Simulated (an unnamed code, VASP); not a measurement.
## ScGa3Te: VASP beside the unnamed code

```
Sc Ga Te
1.0
     5.34914    0.00000    0.00000
     0.00000    5.34914    0.00000
     0.00000    0.00000    5.34914
Sc Ga Te
1 3 1
Direct
  0.00000 0.00000 0.00000
  0.50000 0.50000 0.00000
  0.50000 0.00000 0.50000
  0.00000 0.50000 0.50000
  0.50000 0.50000 0.50000
```

Change from the starting cell: species swapped into the Tb3AlN type (Pm-3m, No. 221).

Alike in both runs: functional PBE; k mesh 8 × 8 × 8; occupations gaussian, width 0.1 eV; no spin polarisation.

The unnamed code relaxed the structure, and its values are those at the end. VASP's run is a single point on that final structure, the one shown.

|  | VASP | unnamed code |
| --- | --- | --- |
| version | VASP 6.6.1 | unnamed code |
| potentials or method | VASP PAW PBE potentials, release 64 (Sc_sv, Ga_d, Te) | scalar-relativistic, plane waves, PAW |
| plane-wave cutoff (eV) | 520 | 420 |
| valence electrons in the cell | 56 | 66 |

|  | VASP | unnamed code | unnamed code less VASP |
| --- | --- | --- | --- |
| gap on the k mesh at the Fermi level (eV) | none | none | - |
| pressure (GPa) | 0.1 | 0.0 | -0.06 |

A gap of «none» marks a metal or a gap that the smearing closes. VASP's potentials hold 56 valence electrons a cell and the unnamed code's 66, so a difference there can come from the potentials and not from the codes.

Neither program's run includes spin-orbit coupling.

Cost of the runs:

|  | VASP | unnamed code |
| --- | --- | --- |
| wall time | not given | 59 s |
| run on | 1 core | 1 thread |
| processor | Intel Xeon Platinum 8559C (Emerald Rapids) | Arm Neoverse V1 |
| launch command | `mpirun -np 1 vasp_std > vasp.out` | `dft run input.yaml --threads 1 --pin off --max-ram 2560MiB --backend cpu --events-out ev --progress --plain --runs-dir out` |

Each time is that of a single run on a shared host, so it is rough. The unnamed code's time covers its whole relaxation, of 4 steps. The unnamed code was a development build. These times show the scale of the cost.
